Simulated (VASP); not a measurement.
# Ga4N5 in VASP: single point with PBEsol

Aim: the single point of Ga4N5 with PBEsol.

Program: VASP 6.6.1. These are calculated values, not measurements. Logs are shortened: lines on timing, memory, paths and dates and some standing lists are left out, and cuts for length are marked.

## 1. The cell of the first run

The cell holds a slab with vacuum, 9 atoms: a = 3.183 Å, b = 3.183 Å, c = 27.418 Å, α = 90.00°, β = 90.00°, γ = 120.00°.

## 2. Single point, PBEsol, collinear spin

INCAR reads:

```
SYSTEM = Ga4N5
  PREC = Accurate
  ENCUT = 520
  EDIFF = 1E-6
  ISMEAR = 0
  SIGMA = 0.05
  LREAL = .FALSE.
  LASPH = .TRUE.
  NELM = 200
  ALGO = Normal
  ISIF = 2
  LWAVE = .FALSE.
  LCHARG = .FALSE.
  ISPIN = 2
  MAGMOM = 0 0 0 0 3 0 0 0 0
  LORBIT = 11
  LDIPOL = .TRUE.
  IDIPOL = 3
  DIPOL = 0.5 0.5 0.488
  GGA = PS
  NBANDS = 52
  GGA_COMPAT = .FALSE.
  NELMDL = -8
```

KPOINTS reads:

```
regular mesh
0
G
  9 9 1
  0 0 0
```

POSCAR reads:

```
Ga4N5
1.0
    3.1825784895      0.0000000000      0.0000000000
   -1.5912892448      2.7561938215      0.0000000000
    0.0000000000      0.0000000000     27.4179595787
N Ga
5 4
Direct
    0.3333333333      0.6666666666      0.3100157755
    0.6666666667      0.3333333334      0.4045783570
    0.3320189908      0.6660094954      0.4992273823
    0.6598777090      0.3299388545      0.5936221854
    0.0148845273      0.5074422636      0.6820384643
    0.6666666667      0.3333333334      0.3333515916
    0.3333333333      0.6666666666      0.4279141731
    0.6652968796      0.3326484398      0.5226538611
    0.3412973643      0.6706486822      0.6191887027
```

Potentials or basis: VASP PAW PBE potentials, release 64 (N, Ga_d).

Command:

```sh
cat potpaw_PBE.64/N/POTCAR potpaw_PBE.64/Ga_d/POTCAR > POTCAR
mpirun -np 1 vasp_std > vasp.out
```

OUTCAR:

```text
SYSTEM = Ga4N5
   PREC = Accurate
   ENCUT = 520
   EDIFF = 1E-6
   ISMEAR = 0
   LREAL = .FALSE.
   LASPH = .TRUE.
   NELM = 200
   ISIF = 2
   ISPIN = 2
   LORBIT = 11
   GGA = PS
   NELMDL = -8

 ion  position               nearest neighbor table
   1  0.333  0.667  0.310-   6 1.95   6 1.95   6 1.95
   2  0.667  0.333  0.405-   7 1.95   7 1.95   7 1.95   6 1.95
   3  0.332  0.666  0.499-   8 1.95   8 1.95   8 1.95   7 1.96
   4  0.660  0.330  0.594-   8 1.95   9 1.95   9 1.95   9 2.00
   5  0.015  0.507  0.682-   9 1.94
   6  0.667  0.333  0.333-   1 1.95   1 1.95   1 1.95   2 1.95
   7  0.333  0.667  0.428-   2 1.95   2 1.95   2 1.95   3 1.96
   8  0.665  0.333  0.523-   4 1.95   3 1.95   3 1.95   3 1.95
   9  0.341  0.671  0.619-   5 1.94   4 1.95   4 1.95   4 2.00

  LATTYP: Found a hexagonal cell.
 ALAT       =     3.1825784895
 C/A-ratio  =     8.6150144196

  Lattice vectors:

 A1 = (   3.1825784895,   0.0000000000,   0.0000000000)
 A2 = (  -1.5912892448,   2.7561938215,   0.0000000000)
 A3 = (   0.0000000000,   0.0000000000,  27.4179595787)

Analysis of symmetry for initial positions (statically):
=====================================================================
 Subroutine PRICEL returns:
 Original cell was already a primitive cell.

 Routine SETGRP: Setting up the symmetry group for a
 hexagonal supercell.

 Subroutine GETGRP returns: Found  2 space group operations
 (whereof  2 operations were pure point group operations)
 out of a pool of 24 trial point group operations.

The static configuration has the point symmetry C_1h.

Analysis of symmetry for dynamics (positions and initial velocities):
=====================================================================
 Subroutine PRICEL returns:
 Original cell was already a primitive cell.

 Routine SETGRP: Setting up the symmetry group for a
 hexagonal supercell.

 Subroutine GETGRP returns: Found  2 space group operations
 (whereof  2 operations were pure point group operations)
 out of a pool of 24 trial point group operations.

The dynamic configuration has the point symmetry C_1h.

Analysis of structural, dynamic, and magnetic symmetry:
=====================================================================
 Subroutine PRICEL returns:
 Original cell was already a primitive cell.

 Routine SETGRP: Setting up the symmetry group for a
 hexagonal supercell.

 Subroutine GETGRP returns: Found  2 space group operations
 (whereof  2 operations were pure point group operations)
[... 170 lines left out ...]
 cond. band min:      -2.3002805779   @ k =  -0.1111   0.2222   0.0000
 fundamental gap:      0.0015102786
 Fermi energy:        -2.3007525088

 spin component 1

 k-point     1 :       0.0000    0.0000    0.0000
  band No.  band energies     occupation
      1     -18.5349      1.00000
      2     -18.1265      1.00000
      3     -17.8061      1.00000
      4     -16.8222      1.00000
      5     -16.6522      1.00000
      6     -16.0837      1.00000
[... 1261 lines left out ...]
     49       6.3562      0.00000
     50       6.8784      0.00000

 [... further k-points ...]

 spin component 2

 k-point     1 :       0.0000    0.0000    0.0000
  band No.  band energies     occupation
      1     -18.4634      1.00000
      2     -17.9895      1.00000
      3     -17.7552      1.00000
      4     -16.6515      1.00000
      5     -16.0912      1.00000
      6     -16.0808      1.00000
[... 1261 lines left out ...]
     49       6.3880      0.00000
     50       6.9126      0.00000

 [... further k-points ...]

 [bands above 50 left out]

------------------------ aborting loop because EDIFF is reached ----------------------------------------

 vacuum level on the upper side and lower side of the slab       (xc-potential included)         0.039         0.019

  FORCE on cell =-STRESS in cart. coord.  units (eV):
  Direction    XX          YY          ZZ          XY          YZ          ZX
  --------------------------------------------------------------------------------------
  -------------------------------------------------------------------------------------
  Total       -1.4712105     -1.4859994     -0.3610832      0.0128076      0.0112457      0.0194817
  in kB       -9.8007966     -9.8993165     -2.4054362      0.0853208      0.0749154      0.1297819
  external PRESSURE =      -7.3685165 kB  Pullay stress =       0.0000000 kB

 VOLUME and BASIS-vectors are now :
 -----------------------------------------------------------------------------
  energy-cutoff  :      520.00
  volume of cell :      240.50
      direct lattice vectors                 reciprocal lattice vectors
     3.182578489  0.000000000  0.000000000     0.314210632  0.181409593  0.000000000
    -1.591289245  2.756193822  0.000000000     0.000000000  0.362819186  0.000000000
     0.000000000  0.000000000 27.417959579     0.000000000  0.000000000  0.036472444

 POSITION                                       TOTAL-FORCE (eV/Angst)
 -----------------------------------------------------------------------------------
     -0.00000      1.83746      8.50000        -0.000514     -0.000297      1.527710
      1.59129      0.91873     11.09271        -0.001339     -0.000773      0.679325
     -0.00314      1.83565     13.68780         0.001915      0.001106      0.112168
      1.57508      0.90938     16.27591        -0.006943     -0.004008      0.063877
     -0.76012      1.39861     18.70010         0.006817      0.003936      0.019465
      1.59129      0.91873      9.13982         0.001313      0.000758     -1.910235
     -0.00000      1.83746     11.73253        -0.000837     -0.000483     -0.351775
      1.58802      0.91684     14.33010        -0.001810     -0.001045     -0.088064
      0.01901      1.84844     16.97689         0.001397      0.000807     -0.052470
 -----------------------------------------------------------------------------------
    total drift:                                0.000898      0.000520     -0.001296

  FREE ENERGIE OF THE ION-ELECTRON SYSTEM (eV)
  ---------------------------------------------------
  free  energy   TOTEN  =       -54.1451843198 eV

  energy  without entropy=      -54.1283904135  energy(sigma->0) =      -54.13678737

 vacuum level on the upper side and lower side of the slab         5.195         5.187

 total charge

# of ion       s       p       d       tot
------------------------------------------
    1        1.260   2.338   0.000   3.597
    2        1.227   2.493   0.000   3.720
    3        1.221   2.503   0.000   3.723
    4        1.228   2.474   0.000   3.702
    5        1.336   2.040   0.000   3.375
    6        0.799   0.898  10.160  11.857
    7        0.791   0.905  10.181  11.876
    8        0.792   0.903  10.181  11.877
    9        0.801   0.869  10.152  11.823
--------------------------------------------------
tot          9.453  15.422  40.674  65.549

 magnetization (x)

# of ion       s       p       d       tot
------------------------------------------
    1        0.000   0.001   0.000   0.002
    2       -0.001  -0.005   0.000  -0.006
    3        0.000   0.013   0.000   0.013
    4        0.010   0.109   0.000   0.118
    5        0.037   1.355   0.000   1.391
    6       -0.000   0.001  -0.002  -0.001
    7        0.000   0.002   0.000   0.002
    8        0.002   0.013   0.004   0.020
    9       -0.016  -0.008   0.037   0.013
--------------------------------------------------
tot          0.032   1.480   0.040   1.552
```

Run time: 50 min. Hardware: 1 thread of Oxide Virtual Turin-like, shared host; peak memory 0.66 GiB.

What came out:

- Free energy: -54.1452 eV
- Largest force: 1.910 eV/Å
- Net moment: 2.24 μB per cell
- Site moments: N +0.00, -0.01, +0.01, +0.12, +1.39; Ga -0.00, +0.00, +0.02, +0.01 μB
- Valence electrons inside the program's atomic spheres: N 3.60, 3.72, 3.70, 3.38 (each value once); Ga 11.86, 11.88, 11.82 (each value once)

Forces on the atoms (eV/Å):
```
N   -0.001  0.000  1.528
N   -0.001 -0.001  0.679
N    0.002  0.001  0.112
N   -0.007 -0.004  0.064
N    0.007  0.004  0.019
Ga   0.001  0.001 -1.910
Ga  -0.001  0.000 -0.352
Ga  -0.002 -0.001 -0.088
Ga   0.001  0.001 -0.052
```

Caveat: the PAW data sets were made with another functional, which shifts forces and pressure a little.
